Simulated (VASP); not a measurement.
Crystal: Ga2Si.

```xyz
3
Lattice="4.5500 0.0000 0.0000 -2.2750 3.9404 0.0000 0.0000 0.0000 3.0284" Properties=species:S:1:pos:R:3 pbc="T T T"
Ga    0.0000    2.6269    1.5142
Ga    2.2750    1.3135    1.5142
Si    0.0000    0.0000    0.0000
```

* Program: VASP 6.6.1
* Task: relaxation of cell and atoms
* Functional: PBE
* Potentials or basis: VASP PAW PBE potentials, release 64 (Ga_d, Si)
* Cutoff: 500 eV
* k mesh: 6 × 6 × 6
* Occupations: gaussian, width 0.1 eV
* Spin: no spin polarisation

At the start: pressure 0.4 GPa; volume 18.10 Å³/atom.

How do energy, volume and symmetry change on relaxing?

Over 14 steps the energy falls by 52.7 meV/atom and the volume is 17.83 Å³/atom (-1.5 %); space group P6/mmm (No. 191, to 0.1 Å) before and after.

Step by step:
| step | energy change (eV) | largest force (eV/Å) | pressure (GPa) | volume (Å³) |
| --- | --- | --- | --- | --- |
| 1 | 0.0000 | 0.0000 | 0.36 | 54.29 |
| 2 | -0.0894 | 0.0000 | -0.89 | 54.56 |
| 3 | -0.1169 | 0.0000 | -1.60 | 54.77 |
| 4 | -0.1187 | 0.0000 | -1.67 | 54.78 |
| 5 | -0.1270 | 0.0000 | -1.79 | 54.79 |
| 6 | -0.1420 | 0.0000 | -1.64 | 54.81 |
| 7 | -0.1468 | 0.0000 | -1.55 | 54.81 |
| 8 | -0.1506 | 0.0000 | -1.23 | 54.79 |
| 9 | -0.1516 | 0.0000 | -1.44 | 54.80 |
| 10 | -0.1521 | 0.0000 | -1.36 | 54.80 |
| 11 | -0.1508 | 0.0000 | 0.93 | 53.01 |
| 12 | -0.1558 | 0.0000 | -0.33 | 53.96 |
| 13 | -0.1575 | 0.0000 | 0.16 | 53.27 |
| 14 | -0.1580 | 0.0000 | -0.04 | 53.49 |

Final structure:
```
Ga Si
1.0
     4.81703    0.00000    0.00000
    -2.40852    4.17167    0.00000
     0.00000    0.00000    2.66191
Ga Si
2 1
Direct
  0.33333 0.66667 0.50000
  0.66667 0.33333 0.50000
  0.00000 0.00000 0.00000
```

The PBE cell relaxation behind this (3 atoms in its input) took 3.2 min of wall time on one MPI rank of Intel Xeon 8481C. The command was `mpirun -np 1 vasp_std > vasp.out`. The host was shared with other jobs, which can slow a run.
